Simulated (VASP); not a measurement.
Sr2Ir:

```xyz
3
Lattice="0.0000 3.6122 3.6122 3.6122 0.0000 3.6122 3.6122 3.6122 0.0000" Properties=species:S:1:pos:R:3 pbc="T T T"
Sr    5.4183    5.4183    5.4183
Sr    1.8061    1.8061    1.8061
Ir    0.0000    0.0000    0.0000
```

| Property | Result |
| --- | --- |
| Program | VASP 6.6.1 |
| Task | relaxation of cell and atoms |
| Functional | PBEsol |
| Potentials or basis | VASP PAW PBE potentials, release 64 (Sr_sv, Ir) |
| Cutoff | 600 eV |
| k mesh | 7 × 7 × 7 |
| Occupations | methfessel-paxton, width 0.1 eV |
| Spin | no spin polarisation |

At the start: pressure -1.4 GPa; volume 31.42 Å³/atom.

Task: How do energy, volume and symmetry change on relaxing?

Result: Over 3 steps the energy falls by 5.0 meV/atom and the volume is 30.33 Å³/atom (-3.5 %); space group Fm-3m (No. 225, to 0.1 Å) before and after.

The path:
| step | energy change (eV) | largest force (eV/Å) | pressure (GPa) | volume (Å³) |
| --- | --- | --- | --- | --- |
| 1 | 0.0000 | 0.0000 | -1.42 | 94.27 |
| 2 | -0.0148 | 0.0000 | 0.23 | 90.52 |
| 3 | -0.0151 | 0.0000 | 0.00 | 90.98 |

Final structure:
```cif
data_structure
_symmetry_space_group_name_H-M 'P 1'
_symmetry_Int_Tables_number 1
_cell_length_a 5.0484
_cell_length_b 5.0484
_cell_length_c 5.0484
_cell_angle_alpha 60.000
_cell_angle_beta 60.000
_cell_angle_gamma 60.000
_cell_volume 90.98
loop_
_atom_site_label
_atom_site_type_symbol
_atom_site_fract_x
_atom_site_fract_y
_atom_site_fract_z
_atom_site_occupancy
Sr1 Sr 0.75000 0.75000 0.75000 1
Sr2 Sr 0.25000 0.25000 0.25000 1
Ir1 Ir 0.00000 0.00000 0.00000 1
```

Caveat: the PAW data sets were made with another functional, which shifts forces and pressure a little.

Run time: the PBEsol cell relaxation behind this (3 atoms in its input) took 1.7 min on one MPI rank of Intel Xeon Platinum 8259CL (Skylake/Cascade Lake). Command: `mpirun -np 1 vasp_std > vasp.out`. The host was shared, so the time is rough.
